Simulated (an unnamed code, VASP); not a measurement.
# One calculation of W, two programs

```
CELL_PARAMETERS angstrom
6.32000 0.00000 0.00000
0.00000 6.32000 0.00000
0.00000 0.00000 6.32000
ATOMIC_POSITIONS crystal
W 0.75264 0.24736 0.75264
W 0.50000 0.00000 0.00000
W 0.00000 0.50000 0.00000
W 0.00000 0.00000 0.50000
W 0.24736 0.24736 0.24736
W 0.50000 0.50000 0.00000
W 0.50000 0.00000 0.50000
W 0.75264 0.24736 0.24736
W 0.00000 0.50000 0.50000
W 0.24736 0.75264 0.24736
W 0.24736 0.24736 0.75264
W 0.50000 0.50000 0.50000
W 0.75264 0.75264 0.24736
W 0.24736 0.75264 0.75264
W 0.75264 0.75264 0.75264
```

Alike in both runs: functional PBE; dispersion D3(BJ); k mesh 3 × 3 × 3; occupations gaussian, width 0.05 eV; no spin polarisation.

The unnamed code relaxed the structure, and its values are those at the end. VASP's run is a single point on that final structure, the one shown.

```csv
,VASP,unnamed code
version,VASP 6.6.1,unnamed code
potentials or method,"VASP PAW PBE potentials, release 64 (W_sv)","scalar-relativistic, plane waves, PAW"
plane-wave cutoff (eV),520,420
valence electrons in the cell,210,210
```

The unnamed code gave:

* rms of the force components (eV/Å): 0.006

Problem. What did VASP give for the same quantities?

Solution. rms of the force components (eV/Å): 0.001.

Spin-orbit coupling is off throughout.

Time and hardware:

|  | unnamed code | VASP |
| --- | --- | --- |
| wall time | 7.3 s | not given |
| run on | 4 threads | 1 core |
| processor | Arm Neoverse V1 | Intel Xeon Platinum 8488C (Sapphire Rapids) |
| launch command | `dft run input.yaml --threads 4 --pin off --max-ram 10240MiB --backend cpu --events-out ev --progress --plain --runs-dir out` | `mpirun -np 1 vasp_std > vasp.out` |

Each time is that of a single run on a shared host, so it is rough. The unnamed code's time covers its whole relaxation, of 3 steps. The unnamed code was a development build. These times show the scale of the cost.
